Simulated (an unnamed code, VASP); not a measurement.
# NbP: VASP beside the unnamed code

The input INCAR:

```
SYSTEM = NbP
ALGO = Normal
EDIFF = 1E-7
EDIFFG = -0.01
ENCUT = 500
GGA = PE
GGA_COMPAT = .False.
IBRION = 2
ISIF = 3
ISMEAR = 0
LASPH = .True.
LCHARG = .False.
LREAL = .False.
LWAVE = .False.
NELM = 120
NELMIN = 4
NSW = 80
PREC = Accurate
SIGMA = 0.1
```

KPOINTS

```
k-points
0
Gamma
  12 12 12
  0 0 0
```

The input POSCAR:

```
NbP
1.0
    3.3414596322      0.0000000000      0.0000000000
   -1.6707298161      2.8937889272      0.0000000000
    0.0000000000      0.0000000000      3.3218240745
Nb P
1 1
Direct
    0.6666666667      0.3333333333      0.0000000000
    0.3333333333      0.6666666667      0.5000000000
```

Input for the unnamed code:

```yaml
crystal:
  lattice:
    - [3.3414596322, 0.0, 0.0]
    - [-1.6707298161, 2.8937889272, 0.0]
    - [0.0, 0.0, 3.3218240745]
  atoms:
    - { symbol: Nb, position: [0.6666666667, 0.3333333333, 0.0] }
    - { symbol: P, position: [0.3333333333, 0.6666666667, 0.5] }
basis:
  ecutwfc: 420
kpoints:
  mp_grid: { grid: [12, 12, 12] }
hamiltonian:
  xc: pbe
scf:
  occupations: { method: gaussian, width: 0.1 }
output:
  forces: true
  stress: true
  eigenvalues: true
relax:
  adjacent_minimum: "off"
  f_tol: 0.01
  max_steps: 60
  cell: { stress_tol: 0.1 }
```

Alike in both runs: task relaxation of cell and atoms; functional PBE; k mesh 12 × 12 × 12; occupations gaussian, width 0.1 eV; no spin polarisation.

```csv
,VASP,unnamed code
version,VASP 6.6.1,unnamed code
potentials or method,"VASP PAW PBE potentials, release 64 (Nb_sv, P), cutoff 500 eV","scalar-relativistic, plane waves, PAW"
valence electrons in the cell,18,18
```

```tsv
	VASP	unnamed code	unnamed code less VASP
gap on the k mesh at the Fermi level, each at its own relaxed structure (eV)	none	none	-
relaxed volume (Å³/atom)	16.01	16.05	+0.042
relaxed cell length with the largest relative difference (Å)	3.328	3.332	+0.0036
```

A gap of «none» marks a metal or a gap that the smearing closes.

How long it took:

|  | VASP | unnamed code |
| --- | --- | --- |
| wall time | not given | 25 s |
| run on | 1 core | 1 thread |
| processor | Intel Xeon Platinum 8488C (Sapphire Rapids) | Arm Neoverse V1 |
| launch command | `mpirun -np 1 vasp_std > vasp.out` | `dft run input.yaml --threads 1 --pin off --max-ram 2560MiB --backend cpu --events-out ev --progress --plain --runs-dir out` |

Each time is that of a single run on a host shared with other jobs, which can slow it. The unnamed code's time covers its whole relaxation, of 4 steps. The unnamed code was a development build. These times show the scale of the cost.
